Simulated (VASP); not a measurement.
# Cs2SnI6 (Fm-3m) in VASP: a series of runs

Cs2SnI6 is run at these levels: r2SCAN; tasks: single point.

Program: VASP 6.6.1. These are calculated values, not measurements. Logs are shortened: lines on timing, memory, paths and dates and some standing lists are left out, and cuts for length are marked.

## (1) The cell of the first run

Symmetry: Fm-3m, No. 225, cubic system. Conventional cell: a = 11.841 Å, b = 11.841 Å, c = 11.841 Å, α = 90.00°, β = 90.00°, γ = 90.00°. Cs (site symmetry -43m) has 12 I at 4.19 Å and 4 Sn at 5.13 Å within 5.5 Å. Within 3.8 Å of Sn (site symmetry m-3m) lie 6 I at 2.88 Å. Within 3.8 Å of I (site symmetry 4mm) lie 1 Sn at 2.88 Å.

## (2) Single point, r2SCAN

POSCAR reads:

```
Cs2SnI6
1.0
    0.0000000000      5.9203882949      5.9203882949
    5.9203882949      0.0000000000      5.9203882949
    5.9203882949      5.9203882949      0.0000000000
Cs Sn I
2 1 6
Direct
    0.2500000000      0.2500000000      0.2500000000
    0.7500000000      0.7500000000      0.7500000000
    0.0000000000      0.0000000000      0.0000000000
    0.2436476537      0.7563523463      0.7563523463
    0.2436476537      0.7563523463      0.2436476537
    0.7563523463      0.2436476537      0.7563523463
    0.7563523463      0.2436476537      0.2436476537
    0.7563523463      0.7563523463      0.2436476537
    0.2436476537      0.2436476537      0.7563523463
```

INCAR.step1 reads:

```
SYSTEM = Cs2SnI6
PREC = Accurate
ENCUT = 550
ISMEAR = 0
SIGMA = 0.01
LREAL = .FALSE.
LASPH = .TRUE.
NELM = 120
NBANDS = 47
GGA = PE
ALGO = Normal
EDIFF = 1E-5
LWAVE = .TRUE.
LCHARG = .FALSE.
GGA_COMPAT = .FALSE.
```

INCAR.step2 reads:

```
SYSTEM = Cs2SnI6
PREC = Accurate
ENCUT = 550
EDIFF = 1E-6
ISMEAR = 0
SIGMA = 0.01
LREAL = .FALSE.
LASPH = .TRUE.
NELM = 120
ALGO = Normal
ISIF = 2
LWAVE = .FALSE.
LCHARG = .FALSE.
METAGGA = R2SCAN
LMIXTAU = .TRUE.
NBANDS = 47
ISTART = 1
GGA_COMPAT = .FALSE.
```

KPOINTS reads:

```
Automatic mesh
0
G
  4 4 4
  0 0 0
```

Potentials or basis: VASP PAW PBE potentials, release 64 (Cs_sv, Sn_d, I).

The run is started by

```bash
> cat potpaw_PBE.64/Cs_sv/POTCAR potpaw_PBE.64/Sn_d/POTCAR potpaw_PBE.64/I/POTCAR > POTCAR
> cp INCAR.step1 INCAR
> mpirun -np 1 vasp_std > vasp.out
> cp INCAR.step2 INCAR
> mpirun -np 1 vasp_std > vasp.out
```

OUTCAR:

```text
SYSTEM = Cs2SnI6
   PREC = Accurate
   ENCUT = 550
   EDIFF = 1E-6
   ISMEAR = 0
   LREAL = .FALSE.
   LASPH = .TRUE.
   NELM = 120
   ISIF = 2
   METAGGA = R2SCAN
   ISTART = 1

 ion  position               nearest neighbor table
   1  0.250  0.250  0.250-
   2  0.750  0.750  0.750-
   3  0.000  0.000  0.000-   4 2.88   5 2.88   6 2.88   7 2.88   8 2.88   9 2.88
   4  0.244  0.756  0.756-   3 2.88
   5  0.244  0.756  0.244-   3 2.88
   6  0.756  0.244  0.756-   3 2.88
   7  0.756  0.244  0.244-   3 2.88
   8  0.756  0.756  0.244-   3 2.88
   9  0.244  0.244  0.756-   3 2.88

  LATTYP: Found a face centered cubic cell.
 ALAT       =    11.8407765898

  Lattice vectors:

 A1 = (   0.0000000000,   5.9203882949,   5.9203882949)
 A2 = (   5.9203882949,   0.0000000000,   5.9203882949)
 A3 = (   5.9203882949,   5.9203882949,   0.0000000000)

Analysis of symmetry for initial positions (statically):
=====================================================================
 Subroutine PRICEL returns:
 Original cell was already a primitive cell.

 Routine SETGRP: Setting up the symmetry group for a
 face centered cubic supercell.

 Subroutine GETGRP returns: Found 48 space group operations
 (whereof 48 operations were pure point group operations)
 out of a pool of 48 trial point group operations.

The static configuration has the point symmetry O_h .

Analysis of symmetry for dynamics (positions and initial velocities):
=====================================================================
 Subroutine PRICEL returns:
 Original cell was already a primitive cell.

 Routine SETGRP: Setting up the symmetry group for a
 face centered cubic supercell.

 Subroutine GETGRP returns: Found 48 space group operations
 (whereof 48 operations were pure point group operations)
 out of a pool of 48 trial point group operations.

The dynamic configuration has the point symmetry O_h .

 Subroutine INISYM returns: Found 48 space group operations
 (whereof 48 operations are pure point group operations),
 and found     1 'primitive' translations

----------------------------------------------------------------------------------------

                                     Primitive cell

  volume of cell :     415.0310

  direct lattice vectors                    reciprocal lattice vectors
     0.000000000  5.920388295  5.920388295    -0.084453920  0.084453920  0.084453920
     5.920388295  0.000000000  5.920388295     0.084453920 -0.084453920  0.084453920
     5.920388295  5.920388295  0.000000000     0.084453920  0.084453920 -0.084453920

  length of vectors
     8.372693421  8.372693421  8.372693421     0.146278481  0.146278481  0.146278481

  position of ions in fractional coordinates (direct lattice)
     0.250000000  0.250000000  0.250000000
     0.750000000  0.750000000  0.750000000
     0.000000000  0.000000000  0.000000000
     0.243647654  0.756352346  0.756352346
     0.243647654  0.756352346  0.243647654
     0.756352346  0.243647654  0.756352346
     0.756352346  0.243647654  0.243647654
     0.756352346  0.756352346  0.243647654
     0.243647654  0.243647654  0.756352346

  ion indices of the primitive-cell ions
   primitive index   ion index
                 1           1
                 2           2
                 3           3
                 4           4
                 5           5
                 6           6
                 7           7
                 8           8
                 9           9

----------------------------------------------------------------------------------------

 KPOINTS: Automatic mesh

Automatic generation of k-mesh.
 Grid dimensions read from file:
 generate k-points for:    4    4    4

 Generating k-lattice:

  Cartesian coordinates                     Fractional coordinates (reciprocal lattice)
    -0.021113480  0.021113480  0.021113480     0.250000000  0.000000000  0.000000000
     0.021113480 -0.021113480  0.021113480     0.000000000  0.250000000  0.000000000
     0.021113480  0.021113480 -0.021113480     0.000000000  0.000000000  0.250000000

  Length of vectors
     0.036569620  0.036569620  0.036569620

  Shift w.r.t. Gamma in fractional coordinates (k-lattice)
     0.000000000  0.000000000  0.000000000

 Subroutine IBZKPT returns following result:
 ===========================================

 Found      8 irreducible k-points:

 Following reciprocal coordinates:
            Coordinates               Weight
  0.000000  0.000000  0.000000      1.000000
  0.250000  0.000000  0.000000      8.000000
  0.500000  0.000000  0.000000      4.000000
  0.250000  0.250000  0.000000      6.000000
  0.500000  0.250000  0.000000     24.000000
 -0.250000  0.250000  0.000000     12.000000
  0.500000  0.500000  0.000000      3.000000
 -0.250000  0.500000  0.250000      6.000000
   k-points           NKPTS =      8   k-points in BZ     NKDIM =      8   number of bands    NBANDS=     47
   number of dos      NEDOS =    301   number of ions     NIONS =      9
   total plane-waves  NPLWV = 262144
   dimension x,y,z NGX =    64 NGY =   64 NGZ =   64
   dimension x,y,z NGXF=   128 NGYF=  128 NGZF=  128
   ions per type =               2   1   6
   NGX,Y,Z   is equivalent  to a cutoff of  12.71, 12.71, 12.71 a.u.
   NGXF,Y,Z  is equivalent  to a cutoff of  25.42, 25.42, 25.42 a.u.
 SYSTEM =  Cs2SnI6
   PREC   = accura    normal or accurate (medium, high low for compatibility)
   ISTART =      1    job   : 0-new  1-cont  2-samecut
   ICHARG =      0    charge: 1-file 2-atom 10-const
   ISPIN  =      1    spin polarized calculation?
   LNONCOLLINEAR =      F non collinear calculations
   LSORBIT =      F    spin-orbit coupling
   LASPH  =      T    aspherical Exc in radial PAW
   ENCUT  =  550.0 eV  40.42 Ry    6.36 a.u.  16.01 16.01 16.01*2*pi/ulx,y,z
   NELM   =    120;   NELMIN=  2; NELMDL=  0     # of ELM steps
   EDIFF  = 0.1E-05   stopping-criterion for ELM
   LREAL  =      F    real-space projection
   EDIFFG = 0.1E-04   stopping-criterion for IOM
   NSW    =      0    number of steps for IOM
   IBRION =     -1    ionic relax: 0-MD 1-quasi-New 2-CG
   NFREE  =      0    steps in history (QN), initial steepest desc. (CG)
   ISIF   =      2    stress and relaxation
   ISYM   =      2    0-nonsym 1-usesym 2-fastsym
   POTIM  = 0.5000    time-step for ionic-motion
   TEBEG  =    0.0;   TEEND  =   0.0 temperature during run
   PSTRESS=    0.0 pullay stress
   NELECT =      74.0000    total number of electrons
   NUPDOWN=      -1.0000    fix difference up-down
   EMIN   =  10.00;   EMAX   =-10.00  energy-range for DOS
   EFERMI =   0.00;   METHOD = LEGACY
   ISMEAR =     0;   SIGMA  =   0.01  broadening in eV -4-tet -1-fermi 0-gaus
   EFERMI_NEDOS =   21; number of points for ismear=-14 and -15
   IALGO  =     38    algorithm
   IMIX   =      4    mixing-type and parameters
     AMIX     =   0.40;   BMIX     =  1.00
     AMIX_MAG =   1.60;   BMIX_MAG =  1.00
  volume/ion in A,a.u.               =      46.11       311.20
  Fermi-wavevector in a.u.,A,eV,Ry     =   0.921422  1.741235 11.551596  0.849018
  Thomas-Fermi vector in A             =   2.046837
   LORBIT       =      0    0 simple, 1 ext, 2 COOP (PROOUT), +10 PAW based schemes
   METAGGA = R2SCAN    functional components
   LHFCALC =     F    Hartree Fock is set to
   AEXX    =    0.0000 exact exchange contribution
   IVDW    =     0    specifies the selected vdW correction
   LEPSILON=     F    determine dielectric tensor
   LRPA    =     F    only Hartree local field effects (RPA)
 non-spin polarized calculation
 Gauss-broadening in eV      SIGMA  =   0.01
  energy-cutoff  :      550.00
  volume of cell :      415.03
 maximum number of plane-waves:     12180
   NGX = 33   NGY = 33   NGZ = 33

 number of electron      74.0000000 magnetization

 Free energy of the ion-electron system (eV)
  ---------------------------------------------------
  ext. energy  EPLUGINS =         0.00000000
  ---------------------------------------------------
  free energy    TOTEN  =      -231.78779759 eV

  energy without entropy =     -231.78779759  energy(sigma->0) =     -231.78779759

 E-fermi :   1.2386     XC(G=0):  -8.0870

 val. band max:        1.1803551966   @ k =   0.0000   0.0000   0.0000
 cond. band min:       1.6366156078   @ k =   0.0000   0.0000   0.0000
 fundamental gap:      0.4562604112
 Fermi energy:         1.2386332638

 k-point     1 :       0.0000    0.0000    0.0000
  band No.  band energies     occupation
      1     -20.8899      2.00000
      2     -20.8899      2.00000
      3     -20.8225      2.00000
      4     -20.8225      2.00000
      5     -20.8225      2.00000
      6     -19.8283      2.00000
[... 39 lines left out ...]
     46       6.8938      0.00000
     47       6.8938      0.00000

 k-point     2 :       0.2500    0.0000    0.0000
  band No.  band energies     occupation
      1     -20.8899      2.00000
      2     -20.8899      2.00000
      3     -20.8225      2.00000
      4     -20.8225      2.00000
      5     -20.8225      2.00000
      6     -19.8278      2.00000
[... 39 lines left out ...]
     46       7.2845      0.00000
     47       7.3579      0.00000

 k-point     3 :       0.5000    0.0000    0.0000
  band No.  band energies     occupation
      1     -20.8899      2.00000
      2     -20.8899      2.00000
      3     -20.8225      2.00000
      4     -20.8225      2.00000
      5     -20.8225      2.00000
      6     -19.8267      2.00000
[... 39 lines left out ...]
     46       7.3824      0.00000
     47       7.3824      0.00000

 k-point     4 :       0.2500    0.2500    0.0000
  band No.  band energies     occupation
      1     -20.8899      2.00000
      2     -20.8899      2.00000
      3     -20.8225      2.00000
      4     -20.8225      2.00000
      5     -20.8225      2.00000
      6     -19.8278      2.00000
[... 39 lines left out ...]
     46       7.1979      0.00000
     47       7.5690      0.00000

 k-point     5 :       0.5000    0.2500    0.0000
  band No.  band energies     occupation
      1     -20.8899      2.00000
      2     -20.8899      2.00000
      3     -20.8225      2.00000
      4     -20.8225      2.00000
      5     -20.8225      2.00000
      6     -19.8270      2.00000
[... 39 lines left out ...]
     46       7.6197      0.00000
     47       7.9405      0.00000

 k-point     6 :      -0.2500    0.2500    0.0000
  band No.  band energies     occupation
      1     -20.8899      2.00000
      2     -20.8899      2.00000
      3     -20.8225      2.00000
      4     -20.8225      2.00000
      5     -20.8225      2.00000
      6     -19.8272      2.00000
[... 39 lines left out ...]
     46       7.6700      0.00000
     47       7.7442      0.00000

 k-point     7 :       0.5000    0.5000    0.0000
  band No.  band energies     occupation
      1     -20.8899      2.00000
      2     -20.8899      2.00000
      3     -20.8225      2.00000
      4     -20.8225      2.00000
      5     -20.8225      2.00000
      6     -19.8272      2.00000
[... 39 lines left out ...]
     46       7.7406      0.00000
     47       8.0394      0.00000

 k-point     8 :      -0.2500    0.5000    0.2500
  band No.  band energies     occupation
      1     -20.8899      2.00000
      2     -20.8899      2.00000
      3     -20.8225      2.00000
      4     -20.8225      2.00000
      5     -20.8225      2.00000
      6     -19.8267      2.00000
[... 39 lines left out ...]
     46       7.8868      0.00000
     47       7.9988      0.00000

------------------------ aborting loop because EDIFF is reached ----------------------------------------

  FORCE on cell =-STRESS in cart. coord.  units (eV):
  Direction    XX          YY          ZZ          XY          YZ          ZX
  --------------------------------------------------------------------------------------
  -------------------------------------------------------------------------------------
  Total       -0.0078108     -0.0078108     -0.0078108     -0.0000000      0.0000000     -0.0000000
  in kB       -0.0301525     -0.0301525     -0.0301525     -0.0000000      0.0000000     -0.0000000
  external PRESSURE =      -0.0301525 kB  Pullay stress =       0.0000000 kB

 VOLUME and BASIS-vectors are now :
 -----------------------------------------------------------------------------
  energy-cutoff  :      550.00
  volume of cell :      415.03
      direct lattice vectors                 reciprocal lattice vectors
     0.000000000  5.920388295  5.920388295    -0.084453920  0.084453920  0.084453920
     5.920388295  0.000000000  5.920388295     0.084453920 -0.084453920  0.084453920
     5.920388295  5.920388295  0.000000000     0.084453920  0.084453920 -0.084453920

 POSITION                                       TOTAL-FORCE (eV/Angst)
 -----------------------------------------------------------------------------------
      2.96019      2.96019      2.96019        -0.000000     -0.000000     -0.000000
      8.88058      8.88058      8.88058        -0.000000     -0.000000      0.000000
      0.00000      0.00000      0.00000         0.000000     -0.000000      0.000000
      8.95580      5.92039      5.92039        -0.001062     -0.000000      0.000000
      5.92039      2.88498      5.92039         0.000000      0.001062      0.000000
      5.92039      8.95580      5.92039         0.000000     -0.001062      0.000000
      2.88498      5.92039      5.92039         0.001062     -0.000000      0.000000
      5.92039      5.92039      8.95580         0.000000     -0.000000     -0.001062
      5.92039      5.92039      2.88498         0.000000     -0.000000      0.001062
 -----------------------------------------------------------------------------------
    total drift:                               -0.000000      0.000000      0.000000

  FREE ENERGIE OF THE ION-ELECTRON SYSTEM (eV)
  ---------------------------------------------------
  free  energy   TOTEN  =      -231.7877975863 eV

  energy  without entropy=     -231.7877975863  energy(sigma->0) =     -231.78779759
```

It took 7.6 min on 1 thread of Intel Xeon 6975P-C (Granite Rapids), shared host; peak memory 0.71 GiB.

Results:

| Property | Result |
| --- | --- |
| Free energy | -231.7878 eV |
| Pressure | 0.0 GPa |
| Band gap on the k mesh | 0.46 eV |

Caveat: semilocal functionals underestimate gaps, and a narrow one can read as zero; the PAW data sets were made with another functional, which shifts forces and pressure a little; spin-orbit coupling is left out, which moves the levels of the heavy elements. A k mesh can miss the band edges.

(Continued in part 2 of 2.)
